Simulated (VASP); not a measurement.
# MgO (P6_3mc) in VASP: notebook

Aim: see how the results for MgO move with the level of theory and the settings. Levels: PBEsol, PBE. Tasks: G0W0 quasiparticle levels.

Everything below comes from runs of VASP 6.6.1. Logs are shortened: lines on timing, memory, paths and dates and some standing lists are left out, and cuts for length are marked.

## (1) The cell of the first run

Symmetry: P6_3mc, No. 186, hexagonal system. The conventional cell has a = 3.288 Å, b = 3.288 Å, c = 5.034 Å, α = 90.00°, β = 90.00°, γ = 120.00°. Mg (site symmetry 3m) has 4 O at 1.97 to 1.99 Å within 2.6 Å. O (site symmetry 3m) has 4 Mg at 1.97 to 1.99 Å within 2.6 Å.

## (2) G0W0 quasiparticle levels, PBEsol

File POSCAR:

```
MgO
1.0
    3.2882172536      0.0000000000      0.0000000000
   -1.6441086268      2.8476796748      0.0000000000
    0.0000000000      0.0000000000      5.0343661375
Mg O
2 2
Direct
    0.3333333333      0.6666666667     -0.0098385294
    0.6666666667      0.3333333333      0.4901614706
    0.3333333333      0.6666666667      0.3848385294
    0.6666666667      0.3333333333      0.8848385294
```

File INCAR.step1:

```
PREC = Accurate
ENCUT = 500
EDIFF = 1E-8
ISMEAR = 0
SIGMA = 0.01
LREAL = False
LASPH = True
NELM = 80
ALGO = Normal
LWAVE = True
LCHARG = False
GGA = PS
```

File INCAR.step2:

```
PREC = Accurate
ENCUT = 500
EDIFF = 1E-8
ISMEAR = 0
SIGMA = 0.01
LREAL = False
LASPH = True
NELM = 1
ALGO = Exact
LWAVE = True
LCHARG = False
GGA = PS
NBANDS = 38
LOPTICS = True
ISTART = 1
```

File INCAR.step3:

```
PREC = Accurate
ENCUT = 500
EDIFF = 1E-8
ISMEAR = 0
SIGMA = 0.01
LREAL = False
LASPH = True
ALGO = EVGW0
LWAVE = False
LCHARG = False
GGA = PS
NELMGW = 1
NBANDS = 38
ENCUTGW = 60
NOMEGA = 48
PRECFOCK = Fast
ISTART = 1
NBANDSGW = 16
```

File KPOINTS:

```
Automatic mesh
0
Gamma
  3 3 2
```

Potentials or basis: VASP PAW PBE potentials, release 64 (Mg_GW, O_GW).

The run is started by

```sh
cat potpaw_PBE.64/Mg_GW/POTCAR potpaw_PBE.64/O_GW/POTCAR > POTCAR
cp INCAR.step1 INCAR
mpirun -np 1 vasp_std > vasp.out
cp INCAR.step2 INCAR
mpirun -np 1 vasp_std > vasp.out
cp INCAR.step3 INCAR
mpirun -np 1 vasp_std > vasp.out
```

OUTCAR:

```text
PREC = Accurate
   ENCUT = 500
   EDIFF = 1E-8
   ISMEAR = 0
   LREAL = False
   LASPH = True
   GGA = PS
   NELMGW = 1
   ENCUTGW = 60
   PRECFOCK = Fast
   ISTART = 1

 ion  position               nearest neighbor table
   1  0.333  0.667  0.990-   4 1.97   4 1.97   4 1.97   3 1.99
   2  0.667  0.333  0.490-   3 1.97   3 1.97   3 1.97   4 1.99
   3  0.333  0.667  0.385-   2 1.97   2 1.97   2 1.97   1 1.99
   4  0.667  0.333  0.885-   1 1.97   1 1.97   1 1.97   2 1.99

  LATTYP: Found a hexagonal cell.
 ALAT       =     3.2882172536
 C/A-ratio  =     1.5310320910

  Lattice vectors:

 A1 = (   3.2882172536,   0.0000000000,   0.0000000000)
 A2 = (  -1.6441086268,   2.8476796748,   0.0000000000)
 A3 = (   0.0000000000,   0.0000000000,   5.0343661375)

Analysis of symmetry for initial positions (statically):
=====================================================================
 Subroutine PRICEL returns:
 Original cell was already a primitive cell.

 Routine SETGRP: Setting up the symmetry group for a
 hexagonal supercell.

 Subroutine GETGRP returns: Found 12 space group operations
 (whereof  6 operations were pure point group operations)
 out of a pool of 24 trial point group operations.

The static configuration has the point symmetry C_3v.
 The point group associated with its full space group is C_6v.

Analysis of symmetry for dynamics (positions and initial velocities):
=====================================================================
 Subroutine PRICEL returns:
 Original cell was already a primitive cell.

 Routine SETGRP: Setting up the symmetry group for a
 hexagonal supercell.

 Subroutine GETGRP returns: Found 12 space group operations
 (whereof  6 operations were pure point group operations)
 out of a pool of 24 trial point group operations.

The dynamic configuration has the point symmetry C_3v.
 The point group associated with its full space group is C_6v.

 Subroutine INISYM returns: Found 12 space group operations
 (whereof  6 operations are pure point group operations),
 and found     1 'primitive' translations

----------------------------------------------------------------------------------------

                                     Primitive cell

  volume of cell :      47.1407

  direct lattice vectors                    reciprocal lattice vectors
     3.288217254  0.000000000  0.000000000     0.304116159  0.175581546  0.000000000
    -1.644108627  2.847679675  0.000000000     0.000000000  0.351163092  0.000000000
     0.000000000  0.000000000  5.034366138     0.000000000  0.000000000  0.198634738

  length of vectors
     3.288217254  3.288217254  5.034366138     0.351163092  0.351163092  0.198634738

  position of ions in fractional coordinates (direct lattice)
     0.333333333  0.666666667  0.990161471
     0.666666667  0.333333333  0.490161471
     0.333333333  0.666666667  0.384838529
     0.666666667  0.333333333  0.884838529

  ion indices of the primitive-cell ions
   primitive index   ion index
                 1           1
                 2           2
                 3           3
                 4           4

----------------------------------------------------------------------------------------

 KPOINTS: Automatic mesh

Automatic generation of k-mesh.
 Grid dimensions read from file:
 generate k-points for:    3    3    2

 Generating k-lattice:

  Cartesian coordinates                     Fractional coordinates (reciprocal lattice)
     0.101372053  0.058527182  0.000000000     0.333333333 -0.000000000  0.000000000
     0.000000000  0.117054364  0.000000000     0.000000000  0.333333333  0.000000000
     0.000000000  0.000000000  0.099317369     0.000000000  0.000000000  0.500000000

  Length of vectors
     0.117054364  0.117054364  0.099317369

  Shift w.r.t. Gamma in fractional coordinates (k-lattice)
     0.000000000  0.000000000  0.000000000

 Subroutine IBZKPT returns following result:
 ===========================================

 Found      6 irreducible k-points:

 Following reciprocal coordinates:
            Coordinates               Weight
  0.000000  0.000000  0.000000      1.000000
  0.333333  0.000000  0.000000      6.000000
  0.333333  0.333333  0.000000      2.000000
  0.000000  0.000000  0.500000      1.000000
  0.333333  0.000000  0.500000      6.000000
  0.333333  0.333333  0.500000      2.000000
   k-points           NKPTS =      6   k-points in BZ     NKDIM =     18   number of bands    NBANDS=     38
   number of dos      NEDOS =    301   number of ions     NIONS =      4
   total plane-waves  NPLWV =  23040
   dimension x,y,z NGX =    24 NGY =   24 NGZ =   40
   dimension x,y,z NGXF=    48 NGYF=   48 NGZF=   80
   ions per type =               2   2
   NGX,Y,Z   is equivalent  to a cutoff of  12.13, 12.13, 13.21 a.u.
   NGXF,Y,Z  is equivalent  to a cutoff of  24.27, 24.27, 26.42 a.u.
 SYSTEM =  unknown system
   PREC   = accura    normal or accurate (medium, high low for compatibility)
   ISTART =      1    job   : 0-new  1-cont  2-samecut
   ICHARG =      0    charge: 1-file 2-atom 10-const
   ISPIN  =      1    spin polarized calculation?
   LNONCOLLINEAR =      F non collinear calculations
   LSORBIT =      F    spin-orbit coupling
   LASPH  =      T    aspherical Exc in radial PAW
   ENCUT  =  500.0 eV  36.75 Ry    6.06 a.u.   6.00  6.00  9.18*2*pi/ulx,y,z
   NELM   =     60;   NELMIN=  2; NELMDL=  0     # of ELM steps
   EDIFF  = 0.1E-07   stopping-criterion for ELM
   LREAL  =      F    real-space projection
   EDIFFG = 0.1E-06   stopping-criterion for IOM
   NSW    =      0    number of steps for IOM
   IBRION =     -1    ionic relax: 0-MD 1-quasi-New 2-CG
   NFREE  =      0    steps in history (QN), initial steepest desc. (CG)
   ISIF   =      0    stress and relaxation
   ISYM   =      3    0-nonsym 1-usesym 2-fastsym
   POTIM  = 0.5000    time-step for ionic-motion
   TEBEG  =    0.0;   TEEND  =   0.0 temperature during run
   PSTRESS=    0.0 pullay stress
   NELECT =      16.0000    total number of electrons
   NUPDOWN=      -1.0000    fix difference up-down
   EMIN   =  10.00;   EMAX   =-10.00  energy-range for DOS
   EFERMI =   0.00;   METHOD = LEGACY
   ISMEAR =     0;   SIGMA  =   0.01  broadening in eV -4-tet -1-fermi 0-gaus
   EFERMI_NEDOS =   21; number of points for ismear=-14 and -15
   IALGO  =     38    algorithm
   IMIX   =      4    mixing-type and parameters
     AMIX     =   0.40;   BMIX     =  1.00
     AMIX_MAG =   1.60;   BMIX_MAG =  1.00
  volume/ion in A,a.u.               =      11.79        79.53
  Fermi-wavevector in a.u.,A,eV,Ry     =   1.141956  2.157984 17.742859  1.304063
  Thomas-Fermi vector in A             =   2.278655
   LORBIT       =      0    0 simple, 1 ext, 2 COOP (PROOUT), +10 PAW based schemes
   GGA     = PS    functional components
   LHFCALC =     T    Hartree Fock is set to
   PRECFOCK=fast      Normal, Fast or Accurate (Low or Medium for compatibility)
   ENCUT4O =  -1.0   cutoff for four orbital integrals eV
   NKREDX  =     1    reduce k-point grid by
   NKREDY  =     1    reduce k-point grid by
   NKREDZ  =     1    reduce k-point grid by
   AEXX    =    1.0000 exact exchange contribution
   HFSCREEN=    0.0000 screening length (either q_TF or 0.3 A-1)
   HFSCREENC=   0.0000 screening length for correlation (either q_TF or 0.3 A-1)
   ENCUTFOCK=  -1.0 apply spherical cutoff to Coloumb kernel
   IVDW    =     0    specifies the selected vdW correction
   LEPSILON=     F    determine dielectric tensor
   LRPA    =     F    only Hartree local field effects (RPA)
   LRPAFORCE           =     F    calculate RPA forces
   ENCUTGW             =  60.0    cutoff for response function in eV
   ENCUTGWSOFT         =  48.0    soft cutoff for Coulomb kernel in GW response function in eV
   ENCUTLF             =  -1.0    cutoff for local field effects
   NELMGW              =     1    number of iterations in solving QP/BSE equation
   NELMHF              =     1    number of iterations in the inner HF iteration
   NKREDLFX            =     1    NKREDLFY  =   1   NKREDLFZ  =   1
 non-spin polarized calculation
 Gauss-broadening in eV      SIGMA  =   0.01
  energy-cutoff  :      500.00
  volume of cell :       47.14
 maximum number of plane-waves:      1212
 NGX is ok and might be reduce to    24
  NGX = 14; NGY = 14; NGZ = 24
   NGX = 11   NGY = 11   NGZ = 19
 maximum number of plane-waves:        54
 NGX is ok and might be reduce to    10

 QP shifts <psi_nk| G(iteration)W_0 |psi_nk>: iteration 1
 for sc-GW calculations column KS-energies equals QP-energies in previous step
 and V_xc(KS)=  KS-energies - (<T + V_ion + V_H > + <T+V_H+V_ion>^1  + <V_x>^1)

 k-point   1 :       0.0000    0.0000    0.0000
  band No.  KS-energies  QP-energies   sigma(KS)   V_xc(KS)     V^pw_x(r,r')   Z            occupation Imag(sigma)

      1     -15.1534     -17.7124     -21.8434     -18.3344     -30.1173       0.7293       2.0000       1.3054
      2     -14.3447     -16.7463     -22.8327     -19.3623     -31.0511       0.6920       2.0000       1.0890
      3      -2.3212      -3.6765     -16.4971     -14.6436     -20.9884       0.7312       2.0000       0.2060
      4       0.3060      -0.7264     -19.8384     -18.4623     -24.4668       0.7502       2.0000       0.1524
      5       0.3060      -0.7264     -19.8384     -18.4623     -24.4668       0.7502       2.0000       0.1524
      6       0.6230      -0.3341     -20.0965     -18.8271     -24.7056       0.7540       2.0000       0.1476
[... 8 lines left out ...]
     15      17.4748      19.3529      -6.7334      -9.1129      -2.8074       0.7893       0.0000      -0.2091
     16      17.4748      19.3529      -6.7334      -9.1129      -2.8074       0.7893       0.0000      -0.2091

 k-point   2 :       0.3333    0.0000    0.0000
  band No.  KS-energies  QP-energies   sigma(KS)   V_xc(KS)     V^pw_x(r,r')   Z            occupation Imag(sigma)

      1     -14.6964     -17.1376     -22.3684     -18.9085     -30.6395       0.7055       2.0000       1.1848
      2     -14.2299     -16.6108     -22.9759     -19.5199     -31.1989       0.6889       2.0000       1.0568
      3      -1.6338      -2.9256     -16.9946     -15.2558     -21.3283       0.7429       2.0000       0.1790
      4      -1.3367      -2.5935     -17.4882     -15.7890     -21.9413       0.7396       2.0000       0.1784
      5      -0.8520      -2.0460     -18.1910     -16.5966     -22.6428       0.7489       2.0000       0.1666
      6      -0.1216      -1.2458     -19.2710     -17.7722     -23.8646       0.7500       2.0000       0.1574
[... 8 lines left out ...]
     15      15.3827      17.3550      -8.1142     -10.6301      -4.2246       0.7839       0.0000      -0.1997
     16      16.6288      18.4465      -8.1028     -10.4444      -3.8544       0.7763       0.0000      -0.3313
[... 48 lines left out ...]
      5       0.2032      -0.8554     -19.6191     -18.2088     -24.2096       0.7507       2.0000       0.1525
      6       0.2032      -0.8554     -19.6191     -18.2088     -24.2096       0.7507       2.0000       0.1525
[... 8 lines left out ...]
     15      16.0967      17.8405      -7.4504      -9.6774      -3.4287       0.7831       0.0000      -0.2555
     16      16.0967      17.8405      -7.4504      -9.6774      -3.4287       0.7831       0.0000      -0.2555

 k-point   6 :       0.3333    0.3333    0.5000
  band No.  KS-energies  QP-energies   sigma(KS)   V_xc(KS)     V^pw_x(r,r')   Z            occupation Imag(sigma)

      1     -14.3037     -16.6876     -22.8914     -19.4378     -31.1298       0.6902       2.0000       1.0745
      2     -14.3037     -16.6876     -22.8914     -19.4378     -31.1298       0.6902       2.0000       1.0745
      3      -1.6074      -2.8811     -17.4650     -15.7412     -21.9816       0.7389       2.0000       0.1861
      4      -1.6074      -2.8811     -17.4650     -15.7412     -21.9816       0.7389       2.0000       0.1861
      5      -1.1170      -2.3870     -17.5626     -15.8545     -21.9425       0.7435       2.0000       0.1694
      6      -1.1170      -2.3870     -17.5626     -15.8545     -21.9425       0.7435       2.0000       0.1694
[... 8 lines left out ...]
     15      16.7656      18.3047      -6.4644      -8.3971      -2.5082       0.7963       0.0000      -0.2771
     16      16.7656      18.3047      -6.4644      -8.3971      -2.5082       0.7963       0.0000      -0.2771
```

Run time: 30 s. Hardware: 1 thread of AMD EPYC 9R45 (Zen 5), shared host; peak memory 0.39 GiB.

What came out:

```
Band gap on the k mesh, mean-field level : 3.41 eV, direct
Quasiparticle gap                        : 5.40 eV
Least direct quasiparticle gap           : 5.40 eV
```

Caveat: the k points lie up to 0.74 Å⁻¹ apart; bands, screening cutoff and mesh are small and nothing is extrapolated, so the quasiparticle values aren't converged.

## (3) G0W0 quasiparticle levels, PBEsol

POSCAR is that of step 2.

File INCAR.step1:

```
SYSTEM = MgO
ALGO = Normal
EDIFF = 1E-8
ENCUT = 500
GGA = PS
ISMEAR = 0
LASPH = .TRUE.
LCHARG = .FALSE.
LREAL = .FALSE.
LWAVE = .TRUE.
NELM = 60
PREC = Accurate
SIGMA = 0.01
```

File INCAR.step2:

```
SYSTEM = MgO
ALGO = Exact
EDIFF = 1E-8
ENCUT = 500
GGA = PS
ISMEAR = 0
ISTART = 1
LASPH = .TRUE.
LCHARG = .FALSE.
LOPTICS = .TRUE.
LREAL = .FALSE.
LWAVE = .TRUE.
NBANDS = 131
NELM = 1
PREC = Accurate
SIGMA = 0.01
```

File INCAR.step3:

```
SYSTEM = MgO
ALGO = EVGW0
EDIFF = 1E-8
ENCUT = 500
ENCUTGW = 60.0
GGA = PS
ISMEAR = 0
ISTART = 1
LASPH = .TRUE.
LCHARG = .FALSE.
LREAL = .FALSE.
LWAVE = .FALSE.
NBANDS = 131
NBANDSGW = 16
NELMGW = 1
NOMEGA = 48
PREC = Accurate
PRECFOCK = Fast
SIGMA = 0.01
```

File KPOINTS:

```
k-points
0
G
  6 6 2
  0 0 0
```

Potentials or basis: VASP PAW PBE potentials, release 64 (Mg_GW, O_GW).

The run is started by

```sh
cat potpaw_PBE.64/Mg_GW/POTCAR potpaw_PBE.64/O_GW/POTCAR > POTCAR
cp INCAR.step1 INCAR
mpirun -np 1 vasp_std > vasp.out
cp INCAR.step2 INCAR
mpirun -np 1 vasp_std > vasp.out
cp INCAR.step3 INCAR
mpirun -np 1 vasp_std > vasp.out
```

OUTCAR:

```text
SYSTEM = MgO
   EDIFF = 1E-8
   ENCUT = 500
   ENCUTGW = 60.0
   GGA = PS
   ISMEAR = 0
   ISTART = 1
   LASPH = .TRUE.
   LREAL = .FALSE.
   NELMGW = 1
   PREC = Accurate
   PRECFOCK = Fast

 ion  position               nearest neighbor table
   1  0.333  0.667  0.990-   4 1.97   4 1.97   4 1.97   3 1.99
   2  0.667  0.333  0.490-   3 1.97   3 1.97   3 1.97   4 1.99
   3  0.333  0.667  0.385-   2 1.97   2 1.97   2 1.97   1 1.99
   4  0.667  0.333  0.885-   1 1.97   1 1.97   1 1.97   2 1.99

  LATTYP: Found a hexagonal cell.
 ALAT       =     3.2882172536
 C/A-ratio  =     1.5310320910
[... 172 lines left out ...]
   NELMHF              =     1    number of iterations in the inner HF iteration
   NKREDLFX            =     1    NKREDLFY  =   1   NKREDLFZ  =   1
 non-spin polarized calculation
 Gauss-broadening in eV      SIGMA  =   0.01
  energy-cutoff  :      500.00
  volume of cell :       47.14
 maximum number of plane-waves:      1212
 NGX is ok and might be reduce to    24
  NGX = 14; NGY = 14; NGZ = 24
   NGX = 11   NGY = 11   NGZ = 19
 maximum number of plane-waves:        54
 NGX is ok and might be reduce to    10

 QP shifts <psi_nk| G(iteration)W_0 |psi_nk>: iteration 1
 for sc-GW calculations column KS-energies equals QP-energies in previous step
 and V_xc(KS)=  KS-energies - (<T + V_ion + V_H > + <T+V_H+V_ion>^1  + <V_x>^1)

 k-point   1 :       0.0000    0.0000    0.0000
  band No.  KS-energies  QP-energies   sigma(KS)   V_xc(KS)     V^pw_x(r,r')   Z            occupation Imag(sigma)

      1     -15.1739     -17.7233     -21.8476     -18.3384     -30.1213       0.7265       2.0000       1.1370
      2     -14.3670     -16.7750     -22.8268     -19.3636     -31.0530       0.6953       2.0000       0.9380
      3      -2.3338      -3.8922     -16.7765     -14.6555     -21.0035       0.7347       2.0000       0.1617
      4       0.2845      -0.9642     -20.1106     -18.4647     -24.3496       0.7587       2.0000       0.1119
      5       0.2845      -0.9642     -20.1106     -18.4647     -24.3496       0.7587       2.0000       0.1119
      6       0.6008      -0.5534     -20.3426     -18.8288     -24.5141       0.7625       2.0000       0.1061
[... 255 lines left out ...]
      2     -14.3261     -16.7600     -22.9075     -19.4388     -31.1287       0.7017       2.0000       0.9363
      3      -1.6232      -3.0973     -17.7380     -15.7511     -21.9619       0.7419       2.0000       0.1455
      4      -1.6232      -3.0973     -17.7380     -15.7511     -21.9619       0.7419       2.0000       0.1455
      5      -1.1344      -2.6158     -17.8435     -15.8666     -21.9336       0.7494       2.0000       0.1303
      6      -1.1344      -2.6158     -17.8435     -15.8666     -21.9336       0.7494       2.0000       0.1303
[... 8 lines left out ...]
     15      16.7596      17.9437      -6.9391      -8.4058      -2.5231       0.8073       0.0000      -0.2478
     16      16.7596      17.9437      -6.9391      -8.4058      -2.5231       0.8073       0.0000      -0.2478
```

OUTCAR.step1:

```text
SYSTEM = MgO
   EDIFF = 1E-8
   ENCUT = 500
   GGA = PS
   ISMEAR = 0
   LASPH = .TRUE.
   LREAL = .FALSE.
   NELM = 60
[... 427 lines left out ...]
      1.64411      0.94923      2.46765         0.000000      0.000000     -0.008731
     -0.00000      1.89845      1.93742        -0.000000      0.000000      0.008731
      1.64411      0.94923      4.45460         0.000000      0.000000      0.008731
 -----------------------------------------------------------------------------------
    total drift:                               -0.000000     -0.000000      0.001358

  FREE ENERGIE OF THE ION-ELECTRON SYSTEM (eV)
  ---------------------------------------------------
  free  energy   TOTEN  =       -24.6008859505 eV

  energy  without entropy=      -24.6008859505  energy(sigma->0) =      -24.60088595
```

OUTCAR.step2:

```text
SYSTEM = MgO
   EDIFF = 1E-8
   ENCUT = 500
   GGA = PS
[... 877 lines left out ...]
  --------------------------------------------------------------------------------------------------------------
     0.00000     3.07613     3.07613     3.24788     0.00000    -0.00000    -0.00000
     1.47465     3.15229     3.15229     3.35832     0.00000    -0.00000    -0.00000
     2.94931     3.51229     3.51229     4.09788     0.00000    -0.00000    -0.00000
     4.42396     3.57874     3.57874     5.26063     0.00000    -0.00000    -0.00000
     5.89862     3.85909     3.85909     3.79616     0.00000     0.00000    -0.00000
     7.37327     2.74146     2.74146     3.99211     0.00000     0.00000    -0.00000
[... 92 lines left out ...]
   144.51607     0.97824     0.97824     0.97820    -0.00000    -0.00000    -0.00000
   145.99073     0.97873     0.97873     0.97869    -0.00000    -0.00000    -0.00000
```

It took 3.7 min on 1 thread of Intel Xeon Platinum 8488C (Sapphire Rapids), shared host; peak memory 0.63 GiB.

What came out:

```yaml
Band_gap_on_the_k_mesh_mean-field_level: 3.42 eV, direct
Quasiparticle_gap: 5.42 eV
Least_direct_quasiparticle_gap: 5.42 eV
```

Caveat: the k points lie up to 0.62 Å⁻¹ apart; bands, screening cutoff and mesh are small and nothing is extrapolated, so the quasiparticle values aren't converged.

(Continued in part 2 of 2.)
